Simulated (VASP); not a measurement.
The system is GaN.

```
Ga N
1.0
     2.96720    0.00000    0.00000
    -1.48360    2.56967    0.00000
     0.00000    0.00000    5.03293
Ga N
2 2
Direct
  0.00000 0.00000 0.00000
  0.00000 0.00000 0.50000
  0.33333 0.66667 0.25000
  0.66667 0.33333 0.75000
```

Base run:

- Program: VASP 6.6.1
- Functional: PBE
- Potentials or basis: VASP PAW PBE potentials, release 64 (Ga_d, N)
- Cutoff: 520 eV
- k mesh: 12 × 12 × 6
- Occupations: fermi-dirac, width 0.02 eV
- Spin: no spin polarisation

Its results: band gap on the k mesh 1.32 eV (least direct gap 1.77 eV); pressure 9.0 GPa.

Question: The run is repeated on the same cell with these changes: functional from PBE to r2SCAN; occupations from fermi-dirac, width 0.02 eV to gaussian, width 0.01 eV. What comes out?

Answer: Band gap on the k mesh 1.88 eV (least direct gap 2.27 eV); pressure 1.1 GPa.

Caveats: the cell stands under pressure (at least some runs); the PAW data sets were made with another functional, which shifts forces and pressure a little (at least some runs).

A k mesh can miss the band edges.

Wall time of the runs with 4 atoms in the input: PBE single point, 75 s; r2SCAN single point, 3.4 min. They ran on one MPI rank of Intel Xeon Platinum 8488C (Sapphire Rapids). Launch command: `mpirun -np 1 vasp_std > vasp.out`. The times give a sense of scale, and aren't a controlled comparison. The hosts were shared with other jobs, which can slow a run.
